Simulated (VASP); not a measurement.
NaF:

```xyz
2
Lattice="0.0000 2.5771 2.5771 2.5771 0.0000 2.5771 2.5771 2.5771 0.0000" Properties=species:S:1:pos:R:3 pbc="T T T"
Na    0.0000    0.0000    0.0000
F     1.2885    1.2885    1.2885
```

* Program: VASP 6.6.1
* Task: relaxation of cell and atoms
* Functional: r2SCAN
* Potentials or basis: VASP PAW PBE potentials, release 64 (Na_sv, F)
* Cutoff: 1250 eV
* k mesh: 8 × 8 × 8
* Occupations: fermi-dirac, width 0.02 eV
* Spin: no spin polarisation

At the start: pressure -1.8 GPa; volume 17.12 Å³/atom.

Task: How do energy, volume and symmetry change on relaxing?

Result: Over 3 steps the energy falls by 5.2 meV/atom and the volume is 16.25 Å³/atom (-5.1 %); space group F-43m (No. 216, to 0.1 Å) before and after.

The path:
```tsv
step	energy change (eV)	largest force (eV/Å)	pressure (GPa)	volume (Å³)
1	0.0000	0.0000	-1.81	34.23
2	-0.0081	0.0000	-0.91	33.28
3	-0.0105	0.0000	-0.04	32.49
```

Final structure:
```
Na F
1.0
     0.00000    2.53271    2.53271
     2.53271    0.00000    2.53271
     2.53271    2.53271    0.00000
Na F
1 1
Cartesian
  0.0000 0.0000 0.0000
  1.2664 1.2664 1.2664
```

Caveat: the structure was generated, so it needn't be the stable form of NaF; the PAW data sets were made with another functional, which shifts forces and pressure a little.

Run time: the r2SCAN cell relaxation behind this (2 atoms in its input) took 4.6 min on one MPI rank of Intel Xeon 6975P-C (Granite Rapids). The command was `mpirun -np 1 vasp_std > vasp.out`. The host was shared with other jobs, which can slow a run.
